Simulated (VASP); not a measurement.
# BeAu (P2_13) in VASP: relaxation of cell and atoms with LDA

Aim: the relaxation of cell and atoms of BeAu with LDA.

All numbers are computed with VASP 6.6.1; they aren't measurements. Logs are shortened: lines on timing, memory, paths and dates and some standing lists are left out, and cuts for length are marked.

## (1) The cell of the first run

It takes space group P2_13 (No. 198, cubic). The conventional cell has a = 4.668 Å, b = 4.668 Å, c = 4.668 Å, α = 90.00°, β = 90.00°, γ = 90.00°. Within 3.3 Å of Be (site symmetry 3) lie 7 Au at 2.47 to 2.53 Å and 6 Be at 2.89 Å. Au (site symmetry 3) has 7 Be at 2.47 to 2.53 Å and 6 Au at 2.88 Å within 3.3 Å.

## (2) Relaxation of cell and atoms, LDA

Contents of INCAR:

```
PREC     = Accurate       # precision mode
ENCUT    = 600            # plane-wave cutoff, eV
EDIFF    = 1E-7           # SCF threshold, eV
ISMEAR   = -1             # smearing method
SIGMA    = 0.05           # smearing width, eV
LREAL    = F              # projectors in reciprocal space
LASPH    = T              # aspherical terms in the spheres
NELM     = 120            # most SCF steps
ALGO     = Normal         # electronic algorithm
ISIF     = 3              # what is computed and relaxed
LWAVE    = F              # write WAVECAR
LCHARG   = F              # write CHGCAR
GGA      = CA             # functional
IBRION   = 2              # ionic algorithm
NSW      = 80             # ionic steps
EDIFFG   = -0.02          # ionic threshold
GGA_COMPAT= F            
NELMIN   = 4
```

Contents of KPOINTS:

```
regular mesh
0
Gamma
  4 4 4
```

Contents of POSCAR:

```
BeAu
1.0
    4.6680000000      0.0000000000      0.0000000000
    0.0000000000      4.6680000000      0.0000000000
    0.0000000000      0.0000000000      4.6680000000
Be Au
4 4
Direct
    0.8440000000      0.8440000000      0.8440000000
    0.6560000000      0.1560000000      0.3440000000
    0.3440000000      0.6560000000      0.1560000000
    0.1560000000      0.3440000000      0.6560000000
    0.1500000000      0.1500000000      0.1500000000
    0.3500000000      0.8500000000      0.6500000000
    0.6500000000      0.3500000000      0.8500000000
    0.8500000000      0.6500000000      0.3500000000
```

Potentials or basis: VASP PAW LDA potentials, release 64 (Be, Au).

Started as:

```sh
$ cat potpaw_LDA.64/Be/POTCAR potpaw_LDA.64/Au/POTCAR > POTCAR
$ mpirun -np 1 vasp_std > vasp.out
```

OUTCAR:

```text
PREC = Accurate
   ENCUT = 600
   EDIFF = 1E-7
   ISMEAR = -1
   LREAL = F
   LASPH = T
   NELM = 120
   ISIF = 3
   GGA = CA
   IBRION = 2
   NSW = 80
   EDIFFG = -0.02
   NELMIN = 4

 ion  position               nearest neighbor table
   1  0.844  0.844  0.844-   5 2.47   6 2.48   7 2.48   8 2.48   7 2.53   8 2.53   6 2.53
   2  0.656  0.156  0.344-   6 2.47   5 2.48   7 2.48   8 2.48   7 2.53   8 2.53   5 2.53
   3  0.344  0.656  0.156-   7 2.47   6 2.48   5 2.48   8 2.48   8 2.53   6 2.53   5 2.53
   4  0.156  0.344  0.656-   8 2.47   6 2.48   7 2.48   5 2.48   6 2.53   5 2.53   7 2.53
   5  0.150  0.150  0.150-   1 2.47   2 2.48   3 2.48   4 2.48   3 2.53   4 2.53   2 2.53   6 2.88
                             7 2.88   8 2.88   6 2.88   8 2.88   7 2.88
   6  0.350  0.850  0.650-   2 2.47   1 2.48   3 2.48   4 2.48   3 2.53   4 2.53   1 2.53   8 2.88
                             5 2.88   5 2.88   7 2.88   7 2.88   8 2.88
   7  0.650  0.350  0.850-   3 2.47   2 2.48   1 2.48   4 2.48   4 2.53   2 2.53   1 2.53   8 2.88
                             5 2.88   8 2.88   6 2.88   6 2.88   5 2.88
   8  0.850  0.650  0.350-   4 2.47   2 2.48   3 2.48   1 2.48   2 2.53   1 2.53   3 2.53   7 2.88
                             5 2.88   7 2.88   5 2.88   6 2.88   6 2.88

  LATTYP: Found a simple cubic cell.
 ALAT       =     4.6680000000

  Lattice vectors:

 A1 = (   4.6680000000,   0.0000000000,   0.0000000000)
 A2 = (   0.0000000000,   4.6680000000,   0.0000000000)
 A3 = (   0.0000000000,   0.0000000000,   4.6680000000)

Analysis of symmetry for initial positions (statically):
=====================================================================
 Subroutine PRICEL returns:
 Original cell was already a primitive cell.

 Routine SETGRP: Setting up the symmetry group for a
 simple cubic supercell.

 Subroutine GETGRP returns: Found 12 space group operations
 (whereof  3 operations were pure point group operations)
 out of a pool of 48 trial point group operations.

The static configuration has the point symmetry C_3 .
 The point group associated with its full space group is T   .

Analysis of symmetry for dynamics (positions and initial velocities):
=====================================================================
 Subroutine PRICEL returns:
 Original cell was already a primitive cell.

 Routine SETGRP: Setting up the symmetry group for a
 simple cubic supercell.

 Subroutine GETGRP returns: Found 12 space group operations
 (whereof  3 operations were pure point group operations)
 out of a pool of 48 trial point group operations.

The dynamic configuration has the point symmetry C_3 .
 The point group associated with its full space group is T   .

 Subroutine INISYM returns: Found 12 space group operations
[... 101 lines left out ...]
   ISIF   =      3    stress and relaxation
   ISYM   =      2    0-nonsym 1-usesym 2-fastsym
   POTIM  = 0.5000    time-step for ionic-motion
   TEBEG  =    0.0;   TEEND  =   0.0 temperature during run
   PSTRESS=    0.0 pullay stress
   NELECT =      52.0000    total number of electrons
   NUPDOWN=      -1.0000    fix difference up-down
   EMIN   =  10.00;   EMAX   =-10.00  energy-range for DOS
   EFERMI =   0.00;   METHOD = LEGACY
   ISMEAR =    -1;   SIGMA  =   0.05  broadening in eV -4-tet -1-fermi 0-gaus
   EFERMI_NEDOS =   21; number of points for ismear=-14 and -15
   IALGO  =     38    algorithm
   IMIX   =      4    mixing-type and parameters
     AMIX     =   0.40;   BMIX     =  1.00
     AMIX_MAG =   1.60;   BMIX_MAG =  1.00
  volume/ion in A,a.u.               =      12.71        85.80
  Fermi-wavevector in a.u.,A,eV,Ry     =   1.309016  2.473682 23.313910  1.713524
  Thomas-Fermi vector in A             =   2.439644
   LORBIT       =      0    0 simple, 1 ext, 2 COOP (PROOUT), +10 PAW based schemes
   GGA     = CA    functional components
   LHFCALC =     F    Hartree Fock is set to
   AEXX    =    0.0000 exact exchange contribution
   IVDW    =     0    specifies the selected vdW correction
   LEPSILON=     F    determine dielectric tensor
   LRPA    =     F    only Hartree local field effects (RPA)
 conjugate gradient relaxation of ions
 non-spin polarized calculation
  energy-cutoff  :      600.00
  volume of cell :      101.72
 maximum number of plane-waves:      3448
 NGX is ok and might be reduce to    40

--------------------------------------- Ionic step        1  -------------------------------------------

 number of electron      51.9999994 magnetization

 Free energy of the ion-electron system (eV)
  ---------------------------------------------------
  ext. energy  EPLUGINS =         0.00000000
  ---------------------------------------------------
  free energy    TOTEN  =       -36.18963150 eV

  energy without entropy =      -36.16457804  energy(sigma->0) =      -36.17710477

------------------------ aborting loop because EDIFF is reached ----------------------------------------

  FORCE on cell =-STRESS in cart. coord.  units (eV):
  Direction    XX          YY          ZZ          XY          YZ          ZX
  --------------------------------------------------------------------------------------
  -------------------------------------------------------------------------------------
  Total       -2.7142828     -2.7142828     -2.7142828     -0.0000000      0.0000000      0.0000000
  in kB      -42.7536433    -42.7536433    -42.7536433     -0.0000000      0.0000000      0.0000000
  external PRESSURE =     -42.7536433 kB  Pullay stress =       0.0000000 kB
[... 107 lines left out ...]
  FREE ENERGIE OF THE ION-ELECTRON SYSTEM (eV)
  ---------------------------------------------------
  free  energy   TOTEN  =       -36.2265291382 eV

  energy  without entropy=      -36.2028244661  energy(sigma->0) =      -36.21467680

[... ionic steps 4 to 8 ...]

--------------------------------------- Ionic step        9  -------------------------------------------

 number of electron      52.0000003 magnetization

------------------------ aborting loop because EDIFF is reached ----------------------------------------
[... 79 lines left out ...]
--------------------------------------- Ionic step       11  -------------------------------------------

 number of electron      52.0000003 magnetization

 Free energy of the ion-electron system (eV)
  ---------------------------------------------------
  ext. energy  EPLUGINS =         0.00000000
  ---------------------------------------------------
  free energy    TOTEN  =       -36.23598580 eV

  energy without entropy =      -36.21095549  energy(sigma->0) =      -36.22347064

 E-fermi :   9.1639     XC(G=0): -12.2428

 val. band max:        9.1482816164   @ k =  -0.2500   0.5000   0.0000
 cond. band min:       9.5278319305   @ k =   0.5000   0.5000   0.0000
 fundamental gap:      0.3795503141
 Fermi energy:         9.1639489242

 k-point     1 :       0.0000    0.0000    0.0000
  band No.  band energies     occupation
      1      -1.7843      2.00000
      2       1.6732      2.00000
      3       1.6732      2.00000
      4       1.6732      2.00000
      5       2.4043      2.00000
      6       2.4043      2.00000
[... 398 lines left out ...]
  FREE ENERGIE OF THE ION-ELECTRON SYSTEM (eV)
  ---------------------------------------------------
  free  energy   TOTEN  =       -36.2359857964 eV

  energy  without entropy=      -36.2109554885  energy(sigma->0) =      -36.22347064

 reached required accuracy - stopping structural energy minimisation
```

CONTCAR:

```text
BeAu
   1.00000000000000
     4.6277227883857899   -0.0000000000000000   -0.0000000000000000
    -0.0000000000000000    4.6277227883857899   -0.0000000000000000
     0.0000000000000000   -0.0000000000000000    4.6277227883857899
  Be              Au
     4     4
Direct
     0.8467477995696067    0.8467477995696067    0.8467477995696067
     0.6532522004303933    0.1532522004303934    0.3467477995696066
     0.3467477995696066    0.6532522004303933    0.1532522004303934
     0.1532522004303934    0.3467477995696066    0.6532522004303933
     0.1542223052371476    0.1542223052371476    0.1542223052371476
     0.3457776947628523    0.8457776947628521    0.6542223052371479
     0.6542223052371479    0.3457776947628523    0.8457776947628521
     0.8457776947628521    0.6542223052371479    0.3457776947628523

  0.00000000E+00  0.00000000E+00  0.00000000E+00
  0.00000000E+00  0.00000000E+00  0.00000000E+00
  0.00000000E+00  0.00000000E+00  0.00000000E+00
  0.00000000E+00  0.00000000E+00  0.00000000E+00
  0.00000000E+00  0.00000000E+00  0.00000000E+00
  0.00000000E+00  0.00000000E+00  0.00000000E+00
  0.00000000E+00  0.00000000E+00  0.00000000E+00
  0.00000000E+00  0.00000000E+00  0.00000000E+00
```

It took 4.2 min on 1 thread of Intel Xeon 8481C, shared host; peak memory 0.23 GiB.

What came out:

```yaml
Free_energy: -36.2360 eV
Relaxed_volume: 12.39 Å³/atom
Relaxed_cell: a = 4.628 Å, b = 4.628 Å, c = 4.628 Å, α = 90.00°, β = 90.00°, γ = 90.00°
Space_group_after_relaxing_to_0.1_Å: P2_13 (No. 198)
Energy_gained_by_relaxing: 5.8 meV/atom
Ionic_steps: 11
Pressure_after_relaxing: -0.1 GPa
Largest_force_after_relaxing: 0.011 eV/Å
Band_gap_on_the_k_mesh: zero (bands 26 and 27 overlap by 1.99 eV)
```

Forces in eV/Å, atoms in the order of the input:
```
Be  -0.006 -0.006 -0.006
Be   0.006  0.006 -0.006
Be  -0.006  0.006  0.006
Be   0.006 -0.006  0.006
Au   0.007  0.007  0.007
Au  -0.007 -0.007  0.007
Au   0.007 -0.007 -0.007
Au  -0.007  0.007 -0.007
```

The path:
```tsv
step	energy change (eV)	largest force (eV/Å)	pressure (GPa)	volume (Å³)
1	0.0000	0.0838	-4.28	101.72
2	-0.0074	0.1103	4.37	96.80
3	-0.0369	0.0908	0.06	99.07
4	-0.0369	0.0912	0.16	99.02
5	-0.0394	0.0823	0.15	99.01
6	-0.0443	0.0558	0.17	98.97
7	-0.0423	0.1038	0.31	98.89
8	-0.0454	0.0359	0.20	98.94
9	-0.0457	0.0201	-0.54	99.36
10	-0.0458	0.0262	-0.25	99.19
11	-0.0464	0.0113	-0.11	99.11
```

Final structure:
```
Be Au
1.0
     4.62772    0.00000    0.00000
     0.00000    4.62772    0.00000
     0.00000    0.00000    4.62772
Be Au
4 4
Cartesian
  3.9185 3.9185 3.9185
  3.0231 0.7092 1.6047
  1.6047 3.0231 0.7092
  0.7092 1.6047 3.0231
  0.7137 0.7137 0.7137
  1.6002 3.9140 3.0276
  3.0276 1.6002 3.9140
  3.9140 3.0276 1.6002
```

Levels at points of the mesh, in eV from the Fermi level:
| k point | band 24 | band 25 | band 26 | band 27 | band 28 | band 29 |
| --- | --- | --- | --- | --- | --- | --- |
| (0.00, 0.00, 0.00) | -2.28 | -0.34 | -0.34 | -0.34 | 4.47 | 4.47 |
| (0.50, 0.00, 0.00) | -1.84 | -0.38 | -0.38 | 1.15 | 1.15 | 3.09 |
| (0.50, 0.50, 0.00) | -3.50 | 0.36 | 0.36 | 1.27 | 1.27 | 3.70 |
| (0.50, 0.50, 0.50) | -3.47 | -1.63 | -1.63 | -1.63 | -1.63 | 7.02 |

Caveat: spin-orbit coupling is left out, which moves the levels of the heavy elements.

The gap in the log of VASP goes by the Fermi energy; the results here count the filled bands.